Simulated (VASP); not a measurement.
# Hf4H3 (I4/mmm) in VASP: single point with PBE

Aim: the single point of Hf4H3 with PBE.

All numbers are computed with VASP 6.6.1; they aren't measurements. Logs are shortened: lines on timing, memory, paths and dates and some standing lists are left out, and cuts for length are marked.

## (1) The cell of the first run

The structure is tetragonal, space group I4/mmm (No. 139). Conventional cell: a = 4.465 Å, b = 4.465 Å, c = 9.344 Å, α = 90.00°, β = 90.00°, γ = 90.00°. Hf (site symmetry 4mm) has 5 H at 2.23 to 2.36 Å within 3.0 Å. Hf (site symmetry mmm) has 4 H at 2.23 to 2.34 Å within 3.0 Å. Within 3.0 Å of H (site symmetry -4m2) lie 6 Hf at 2.23 to 2.34 Å. H (site symmetry 4/mmm) has 6 Hf at 2.23 to 2.36 Å within 3.0 Å.

The cell was generated, and may not be a known phase.

## (2) Single point, PBE

The input, INCAR:

```
PREC = Accurate
ENCUT = 500
EDIFF = 1E-6
ISMEAR = 0
SIGMA = 0.2
LREAL = False
LASPH = True
NELM = 120
ALGO = Normal
ISIF = 2
LWAVE = False
LCHARG = True
GGA = PE
LELF = True
LVHAR = True
NBANDS = 30
GGA_COMPAT = False
```

The input, KPOINTS:

```
regular mesh
0
Gamma
  5 5 5
```

The input, POSCAR:

```
Hf4H3
1.0
   -2.2326999710      2.2326999710      4.6719738721
    2.2326999710     -2.2326999710      4.6719738721
    2.2326999710      2.2326999710     -4.6719738721
Hf H
4 3
Direct
    0.2479365372      0.2479365372      0.0000000000
    0.5000000000      0.0000000000      0.5000000000
    0.0000000000      0.5000000000      0.5000000000
    0.7520634628      0.7520634628      0.0000000000
    0.7500000000      0.2500000000      0.5000000000
    0.2500000000      0.7500000000      0.5000000000
    0.5000000000      0.5000000000      0.0000000000
```

Potentials or basis: VASP PAW PBE potentials, release 64 (Hf_pv, H).

On the command line:

```
$ cat potpaw_PBE.64/Hf_pv/POTCAR potpaw_PBE.64/H/POTCAR > POTCAR
$ mpirun -np 1 vasp_std > vasp.out
```

OUTCAR:

```text
PREC = Accurate
   ENCUT = 500
   EDIFF = 1E-6
   ISMEAR = 0
   LREAL = False
   LASPH = True
   NELM = 120
   ISIF = 2
   GGA = PE

 ion  position               nearest neighbor table
   1  0.248  0.248  0.000-   5 2.23   6 2.23   5 2.23   6 2.23   7 2.36   4 3.16   4 3.16   4 3.16
                             4 3.16   2 3.22   3 3.22   3 3.22   2 3.22   3 3.25   2 3.25   3 3.25
   2  0.500  0.000  0.500-   7 2.23   7 2.23   5 2.34   6 2.34   3 3.16   3 3.16   3 3.16   3 3.16
                             1 3.22   1 3.22   4 3.22   4 3.22   4 3.25   4 3.25   1 3.25   1 3.25
   3  0.000  0.500  0.500-   7 2.23   7 2.23   5 2.34   6 2.34   2 3.16   2 3.16   2 3.16   2 3.16
                             4 3.22   1 3.22   1 3.22   4 3.22   4 3.25   1 3.25   1 3.25   4 3.25
   4  0.752  0.752  0.000-   5 2.23   6 2.23   5 2.23   6 2.23   7 2.36   1 3.16   1 3.16   1 3.16
                             1 3.16   3 3.22   2 3.22   3 3.22   2 3.22   3 3.25   3 3.25   2 3.25
   5  0.750  0.250  0.500-   4 2.23   1 2.23   4 2.23   1 2.23   2 2.34   3 2.34
   6  0.250  0.750  0.500-   4 2.23   1 2.23   4 2.23   1 2.23   2 2.34   3 2.34
   7  0.500  0.500  0.000-   2 2.23   3 2.23   2 2.23   3 2.23   1 2.36   4 2.36

  LATTYP: Found a body centered tetragonal cell.
 ALAT       =     4.4653999420
 C/A-ratio  =     2.0925220284

  Lattice vectors:

 A1 = (  -2.2326999710,   2.2326999710,   4.6719738721)
 A2 = (   2.2326999710,  -2.2326999710,   4.6719738721)
 A3 = (   2.2326999710,   2.2326999710,  -4.6719738721)

Analysis of symmetry for initial positions (statically):
=====================================================================
 Subroutine PRICEL returns:
 Original cell was already a primitive cell.

 Routine SETGRP: Setting up the symmetry group for a
 body centered tetragonal supercell.

 Subroutine GETGRP returns: Found 16 space group operations
 (whereof 16 operations were pure point group operations)
 out of a pool of 16 trial point group operations.

The static configuration has the point symmetry D_4h.

Analysis of symmetry for dynamics (positions and initial velocities):
=====================================================================
 Subroutine PRICEL returns:
 Original cell was already a primitive cell.

 Routine SETGRP: Setting up the symmetry group for a
 body centered tetragonal supercell.

 Subroutine GETGRP returns: Found 16 space group operations
 (whereof 16 operations were pure point group operations)
 out of a pool of 16 trial point group operations.

The dynamic configuration has the point symmetry D_4h.

 Subroutine INISYM returns: Found 16 space group operations
 (whereof 16 operations are pure point group operations),
 and found     1 'primitive' translations

----------------------------------------------------------------------------------------

                                     Primitive cell

  volume of cell :      93.1582

  direct lattice vectors                    reciprocal lattice vectors
    -2.232699971  2.232699971  4.671973872     0.000000000  0.223944106  0.107021146
     2.232699971 -2.232699971  4.671973872     0.223944106  0.000000000  0.107021146
     2.232699971  2.232699971 -4.671973872     0.223944106  0.223944106  0.000000000

  length of vectors
     5.638903988  5.638903988  5.638903988     0.248202515  0.248202515  0.316704793

  position of ions in fractional coordinates (direct lattice)
     0.247936537  0.247936537  0.000000000
     0.500000000  0.000000000  0.500000000
     0.000000000  0.500000000  0.500000000
     0.752063463  0.752063463  0.000000000
     0.750000000  0.250000000  0.500000000
     0.250000000  0.750000000  0.500000000
     0.500000000  0.500000000  0.000000000

  ion indices of the primitive-cell ions
   primitive index   ion index
                 1           1
                 2           2
                 3           3
                 4           4
                 5           5
                 6           6
                 7           7

----------------------------------------------------------------------------------------

 KPOINTS: regular mesh

Automatic generation of k-mesh.
 Grid dimensions read from file:
 generate k-points for:    5    5    5

 Generating k-lattice:

  Cartesian coordinates                     Fractional coordinates (reciprocal lattice)
     0.000000000  0.044788821  0.021404229     0.200000000  0.000000000  0.000000000
     0.044788821  0.000000000  0.021404229     0.000000000  0.200000000  0.000000000
     0.044788821  0.044788821  0.000000000     0.000000000  0.000000000  0.200000000

  Length of vectors
     0.049640503  0.049640503  0.063340959

  Shift w.r.t. Gamma in fractional coordinates (k-lattice)
     0.000000000  0.000000000  0.000000000

 Subroutine IBZKPT returns following result:
 ===========================================

 Found     18 irreducible k-points:

 Following reciprocal coordinates:
            Coordinates               Weight
  0.000000  0.000000  0.000000      1.000000
  0.200000  0.000000 -0.000000      8.000000
  0.400000  0.000000 -0.000000      8.000000
  0.200000  0.200000 -0.000000      8.000000
  0.400000  0.200000 -0.000000     16.000000
 -0.400000  0.200000  0.000000     16.000000
[... 10 lines left out ...]
 -0.400000  0.400000  0.400000      4.000000
 -0.400000 -0.400000  0.400000      2.000000
   k-points           NKPTS =     18   k-points in BZ     NKDIM =     18   number of bands    NBANDS=     30
   number of dos      NEDOS =    301   number of ions     NIONS =      7
   total plane-waves  NPLWV =  74088
   dimension x,y,z NGX =    42 NGY =   42 NGZ =   42
   dimension x,y,z NGXF=    84 NGYF=   84 NGZF=   84
   ions per type =               4   3
   NGX,Y,Z   is equivalent  to a cutoff of  12.38, 12.38, 12.38 a.u.
   NGXF,Y,Z  is equivalent  to a cutoff of  24.76, 24.76, 24.76 a.u.
 SYSTEM =  unknown system
   PREC   = accura    normal or accurate (medium, high low for compatibility)
   ISTART =      0    job   : 0-new  1-cont  2-samecut
   ICHARG =      2    charge: 1-file 2-atom 10-const
   ISPIN  =      1    spin polarized calculation?
   LNONCOLLINEAR =      F non collinear calculations
   LSORBIT =      F    spin-orbit coupling
   LASPH  =      T    aspherical Exc in radial PAW
   ENCUT  =  500.0 eV  36.75 Ry    6.06 a.u.  10.28 10.28 10.28*2*pi/ulx,y,z
   NELM   =    120;   NELMIN=  2; NELMDL= -5     # of ELM steps
   EDIFF  = 0.1E-05   stopping-criterion for ELM
   LREAL  =      F    real-space projection
   EDIFFG = 0.1E-04   stopping-criterion for IOM
   NSW    =      0    number of steps for IOM
   IBRION =     -1    ionic relax: 0-MD 1-quasi-New 2-CG
   NFREE  =      0    steps in history (QN), initial steepest desc. (CG)
   ISIF   =      2    stress and relaxation
   ISYM   =      2    0-nonsym 1-usesym 2-fastsym
   POTIM  = 0.5000    time-step for ionic-motion
   TEBEG  =    0.0;   TEEND  =   0.0 temperature during run
   PSTRESS=    0.0 pullay stress
   NELECT =      43.0000    total number of electrons
   NUPDOWN=      -1.0000    fix difference up-down
   EMIN   =  10.00;   EMAX   =-10.00  energy-range for DOS
   EFERMI =   0.00;   METHOD = LEGACY
   ISMEAR =     0;   SIGMA  =   0.20  broadening in eV -4-tet -1-fermi 0-gaus
   EFERMI_NEDOS =   21; number of points for ismear=-14 and -15
   IALGO  =     38    algorithm
   IMIX   =      4    mixing-type and parameters
     AMIX     =   0.40;   BMIX     =  1.00
     AMIX_MAG =   1.60;   BMIX_MAG =  1.00
  volume/ion in A,a.u.               =      13.31        89.81
  Fermi-wavevector in a.u.,A,eV,Ry     =   1.265194  2.390871 21.779076  1.600717
  Thomas-Fermi vector in A             =   2.398460
   LORBIT       =      0    0 simple, 1 ext, 2 COOP (PROOUT), +10 PAW based schemes
   GGA     = PE    functional components
   LHFCALC =     F    Hartree Fock is set to
   AEXX    =    0.0000 exact exchange contribution
   IVDW    =     0    specifies the selected vdW correction
   LEPSILON=     F    determine dielectric tensor
   LRPA    =     F    only Hartree local field effects (RPA)
 non-spin polarized calculation
 Gauss-broadening in eV      SIGMA  =   0.20
  energy-cutoff  :      500.00
  volume of cell :       93.16
 maximum number of plane-waves:      2381
 NGX is ok and might be reduce to    42

 number of electron      43.0000002 magnetization

 Free energy of the ion-electron system (eV)
  ---------------------------------------------------
  ext. energy  EPLUGINS =         0.00000000
  ---------------------------------------------------
  free energy    TOTEN  =       -51.25919545 eV

  energy without entropy =      -51.13081889  energy(sigma->0) =      -51.19500717

 E-fermi :   5.1052     XC(G=0): -11.4934

 val. band max:        5.0781666313   @ k =  -0.2000  -0.4000   0.2000
 cond. band min:       5.1185440180   @ k =   0.2000   0.2000  -0.0000
 fundamental gap:      0.0403773867
 Fermi energy:         5.1052207219

 k-point     1 :       0.0000    0.0000    0.0000
  band No.  band energies     occupation
      1     -25.7260      2.00000
      2     -25.6260      2.00000
      3     -25.6260      2.00000
      4     -25.5683      2.00000
      5     -25.5683      2.00000
      6     -25.3426      2.00000
[... 22 lines left out ...]
     29       9.2032      0.00000
     30      10.9288      0.00000

 k-point     2 :       0.2000    0.0000   -0.0000
  band No.  band energies     occupation
      1     -25.6790      2.00000
      2     -25.6594      2.00000
      3     -25.6219      2.00000
      4     -25.5609      2.00000
      5     -25.5026      2.00000
      6     -25.3461      2.00000
[... 22 lines left out ...]
     29       8.7690      0.00000
     30       9.2812      0.00000

 k-point     3 :       0.4000    0.0000   -0.0000
  band No.  band energies     occupation
      1     -25.6263      2.00000
      2     -25.6002      2.00000
      3     -25.5641      2.00000
      4     -25.5572      2.00000
      5     -25.4579      2.00000
      6     -25.4025      2.00000
[... 22 lines left out ...]
     29       7.8240      0.00000
     30       8.5830      0.00000

 k-point     4 :       0.2000    0.2000   -0.0000
  band No.  band energies     occupation
      1     -25.7272      2.00000
      2     -25.6831      2.00000
      3     -25.6407      2.00000
      4     -25.4503      2.00000
      5     -25.4147      2.00000
      6     -25.3975      2.00000
[... 22 lines left out ...]
     29       8.3675      0.00000
     30       8.8062      0.00000

 k-point     5 :       0.4000    0.2000   -0.0000
  band No.  band energies     occupation
      1     -25.7127      2.00000
      2     -25.7009      2.00000
      3     -25.6484      2.00000
      4     -25.5360      2.00000
      5     -25.4067      2.00000
      6     -25.3565      2.00000
[... 22 lines left out ...]
     29       8.6676      0.00000
     30       9.2252      0.00000
[... 328 lines left out ...]
     29       8.9542      0.00000
     30       9.3891      0.00000

 k-point    16 :      -0.2000   -0.2000    0.2000
  band No.  band energies     occupation
      1     -25.7068      2.00000
      2     -25.7068      2.00000
      3     -25.6691      2.00000
      4     -25.4865      2.00000
      5     -25.4865      2.00000
      6     -25.3385      2.00000
[... 22 lines left out ...]
     29       9.3422      0.00000
     30      10.3417      0.00000

 k-point    17 :      -0.4000    0.4000    0.4000
  band No.  band energies     occupation
      1     -25.7363      2.00000
      2     -25.7236      2.00000
      3     -25.4995      2.00000
      4     -25.4445      2.00000
      5     -25.3908      2.00000
      6     -25.3867      2.00000
[... 22 lines left out ...]
     29       9.3645      0.00000
     30       9.9454      0.00000

 k-point    18 :      -0.4000   -0.4000    0.4000
  band No.  band energies     occupation
      1     -25.7701      2.00000
      2     -25.7701      2.00000
      3     -25.5161      2.00000
      4     -25.4214      2.00000
      5     -25.4214      2.00000
      6     -25.3318      2.00000
[... 22 lines left out ...]
     29       9.6884      0.00000
     30       9.9970      0.00000

------------------------ aborting loop because EDIFF is reached ----------------------------------------

  FORCE on cell =-STRESS in cart. coord.  units (eV):
  Direction    XX          YY          ZZ          XY          YZ          ZX
  --------------------------------------------------------------------------------------
  -------------------------------------------------------------------------------------
  Total       -0.4737340     -0.4737340     -0.2796410      0.0000000      0.0000000     -0.0000000
  in kB       -8.1474926     -8.1474926     -4.8093941      0.0000000      0.0000000     -0.0000000
  external PRESSURE =      -7.0347931 kB  Pullay stress =       0.0000000 kB

 VOLUME and BASIS-vectors are now :
 -----------------------------------------------------------------------------
  energy-cutoff  :      500.00
  volume of cell :       93.16
      direct lattice vectors                 reciprocal lattice vectors
    -2.232699971  2.232699971  4.671973872     0.000000000  0.223944106  0.107021146
     2.232699971 -2.232699971  4.671973872     0.223944106  0.000000000  0.107021146
     2.232699971  2.232699971 -4.671973872     0.223944106  0.223944106  0.000000000

 POSITION                                       TOTAL-FORCE (eV/Angst)
 -----------------------------------------------------------------------------------
      0.00000      0.00000      2.31671         0.000000      0.000000     -0.005976
      0.00000      2.23270      0.00000         0.000000      0.000000     -0.000000
      2.23270      0.00000      0.00000         0.000000      0.000000     -0.000000
      0.00000      0.00000      7.02724        -0.000000     -0.000000      0.005976
      0.00000      2.23270      2.33599         0.000000      0.000000      0.000000
      2.23270      0.00000      2.33599         0.000000      0.000000     -0.000000
      0.00000      0.00000      4.67197         0.000000      0.000000     -0.000000
 -----------------------------------------------------------------------------------
    total drift:                               -0.000000     -0.000000      0.000000

  FREE ENERGIE OF THE ION-ELECTRON SYSTEM (eV)
  ---------------------------------------------------
  free  energy   TOTEN  =       -51.2591954451 eV

  energy  without entropy=      -51.1308188870  energy(sigma->0) =      -51.19500717
```

Run time: 2.8 min. Hardware: 1 thread of Intel Xeon 8481C, shared host; peak memory 0.26 GiB.

What came out:

- Free energy: -51.2592 eV
- Pressure: -0.7 GPa
- Largest force: 0.006 eV/Å
- Band gap on the k mesh: zero (an odd number of electrons rules out a gap without spin polarisation)

Forces in eV/Å, atoms in the order of the input:
```
Hf   0.000  0.000 -0.006
Hf   0.000  0.000  0.000
Hf   0.000  0.000  0.000
Hf   0.000  0.000  0.006
H    0.000  0.000  0.000
H    0.000  0.000  0.000
H    0.000  0.000  0.000
```

Levels at points of the mesh, in eV from the Fermi level:
```tsv
k point	band 19	band 20	band 21	band 22	band 23	band 24
(0.00, 0.00, 0.00)	-0.67	-0.59	-0.59	0.84	1.11	1.39
```

Caveat: spin-orbit coupling is left out, which moves the levels of the heavy elements; an odd number of electrons without spin polarisation forces a metal; a magnetic or distorted state may lie lower.

The gap in the log of VASP goes by the Fermi energy; the results here count the filled bands.